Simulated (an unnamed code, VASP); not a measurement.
**SrSiSn in VASP and in the unnamed code**

```
CELL_PARAMETERS angstrom
5.13352 0.00000 0.00000
0.00000 5.13352 0.00000
0.00000 0.00000 6.77180
ATOMIC_POSITIONS crystal
Sr 0.00000 0.50000 0.33062
Sr 0.50000 0.00000 0.66938
Si 0.00000 0.50000 0.80873
Si 0.50000 0.00000 0.19127
Sn 0.00000 0.00000 0.00000
Sn 0.50000 0.50000 0.00000
```

Alike in both runs: functional PBE; k mesh 8 × 8 × 6; occupations gaussian, width 0.1 eV; no spin polarisation.

The unnamed code relaxed the structure, and its values are those at the end. VASP's run is a single point on that final structure, the one shown.

```csv
,VASP,unnamed code
version,VASP 6.6.1,unnamed code
potentials or method,"VASP PAW PBE potentials, release 64 (Sr_sv, Si, Sn_d)","scalar-relativistic, plane waves, PAW"
plane-wave cutoff (eV),520,420
valence electrons in the cell,56,56
```

VASP gave:

* gap on the k mesh at the Fermi level (eV): none
* pressure (GPa): 0.0
* rms of the force components (eV/Å): 0.004

**Question.** Which values does the unnamed code return?

**Answer.** gap on the k mesh at the Fermi level (eV): none; pressure (GPa): 0.0; rms of the force components (eV/Å): 0.002.

A gap of «none» marks a metal or a gap that the smearing closes. The functional is the same, so the differences come from potentials, cutoffs and numerics.

Cost of the runs:

- unnamed code: 226 s of wall time on 1 thread of an Arm Neoverse V1, started by `dft run input.yaml --threads 1 --pin off --max-ram 2560MiB --backend cpu --events-out ev --progress --plain --runs-dir out`.

Each run was timed once on a shared host, so it is rough. The unnamed code's time covers its whole relaxation, of 8 steps. The unnamed code was a development build. These times show the scale of the cost.
